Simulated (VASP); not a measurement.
Set up this calculation in VASP 6.6.1, as the native input.

```
Task                   : single point
Functional             : r2SCAN
Potentials or basis    : VASP PAW PBE potentials, release 64 (Fe_sv)
Cutoff                 : 760 eV
k mesh                 : 13 × 13 × 13
Occupations            : fermi-dirac, width 0.1 eV
Spin                   : no spin polarisation
Dipole correction      : no
Further INCAR settings : ALGO = Normal; EDIFF = 1e-06; NBANDS = 23
```

The system is Fe.

```
Fe
1.0
     0.00000    2.30560    2.30560
     2.30560    0.00000    2.30560
     2.30560    2.30560    0.00000
Fe
2
Direct
  0.12500 0.12500 0.12500
  0.87500 0.87500 0.87500
```

This isn't the form of Fe at room conditions, which is bcc.

These files were run (other wordings do the same):

POSCAR

```
Fe
1.0
    0.0000000000      2.3055978287      2.3055978287
    2.3055978287      0.0000000000      2.3055978287
    2.3055978287      2.3055978287      0.0000000000
Fe
2
Direct
    0.1250000000      0.1250000000      0.1250000000
    0.8750000000      0.8750000000      0.8750000000
```

INCAR.step1

```
ALGO = Normal ; EDIFF = 1E-5
ENCUT = 760 ; GGA = PE
GGA_COMPAT = F ; ISMEAR = -1
LASPH = T ; LCHARG = F
LREAL = F ; LWAVE = T
NBANDS = 23 ; NELM = 120
PREC = Accurate ; SIGMA = 0.1
```

INCAR.step2

```
ALGO = Normal ; EDIFF = 1E-6
ENCUT = 760 ; GGA_COMPAT = F
ISIF = 2 ; ISMEAR = -1
ISTART = 1 ; LASPH = T
LCHARG = F ; LMIXTAU = T
LREAL = F ; LWAVE = F
METAGGA = R2SCAN ; NBANDS = 23
NELM = 120 ; PREC = Accurate
SIGMA = 0.1
```

KPOINTS

```
k-points
0
Gamma
  13 13 13
```

Potentials or basis: VASP PAW PBE potentials, release 64 (Fe_sv).

The run is started by

```bash
$ cat potpaw_PBE.64/Fe_sv/POTCAR > POTCAR
$ cp INCAR.step1 INCAR
$ mpirun -np 1 vasp_std > vasp.out
$ cp INCAR.step2 INCAR
$ mpirun -np 1 vasp_std > vasp.out
```

It gave:

```yaml
Pressure: 28.9 GPa
Band_gap_on_the_k_mesh: zero (bands 16 and 17 overlap by 0.99 eV)
```

Caveat: the cell stands under pressure; the PAW data sets were made with another functional, which shifts forces and pressure a little; the run has no spin polarisation.

It took 2.5 min on 1 thread of Intel(R) Xeon(R) 6975P-C (Granite Rapids), on a shared host, peak memory 0.21 GiB.
